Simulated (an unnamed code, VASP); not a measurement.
Al2Cu: VASP beside the unnamed code

```
Al Cu
1.0
    -3.03350    3.03350    2.43850
     3.03350   -3.03350    2.43850
     3.03350    3.03350   -2.43850
Al Cu
4 2
Direct
  0.65810 0.15810 0.81620
  0.15810 0.34190 0.50000
  0.34190 0.84190 0.18380
  0.84190 0.65810 0.50000
  0.25000 0.25000 0.00000
  0.75000 0.75000 0.00000
```

Alike in both runs: task electric field gradients; functional r2SCAN; k mesh 12 × 12 × 12; occupations fermi-dirac, width 0.05 eV; no spin polarisation.

|  | VASP | unnamed code |
| --- | --- | --- |
| version | VASP 6.6.1 | unnamed code |
| potentials or method | VASP PAW PBE potentials, release 64 (Al, Cu) | plane-wave PAW, scalar-relativistic |
| plane-wave cutoff (eV) | 520 | 500 |
| valence electrons in the cell | 34 | 50 |

|  | VASP | unnamed code | unnamed code less VASP |
| --- | --- | --- | --- |
| pressure (GPa) | -4.1 | -4.0 | +0.09 |
| traceless stress, the component that is largest in VASP (GPa) | -0.65 | -0.72 | -0.078 |
| rms of the force components (eV/Å) | 0.046 | 0.048 | +0.0022 |
| size of Vzz on the site where it differs most (V/Å²) | 29.4 | 28.7 | -0.70 |

VASP's potentials were made for PBE, not for r2SCAN. Atom by atom the forces differ by 0.002 eV/Å (rms over components). VASP's potentials hold 34 valence electrons a cell and the unnamed code's 50, so a difference there can come from the potentials and not from the codes.

How long it took:

- unnamed code: 43 s of wall time on 1 thread of an Intel Xeon Platinum 8488C (Sapphire Rapids), started by `dft run input.yaml --threads 1 --pin off --max-ram 3072MiB --backend cpu --events-out ev --progress --plain --runs-dir out`.

Each run was timed once on a shared host, so it is rough. A time includes anything else that the run computed. The unnamed code was a development build. These times show the scale of the cost.
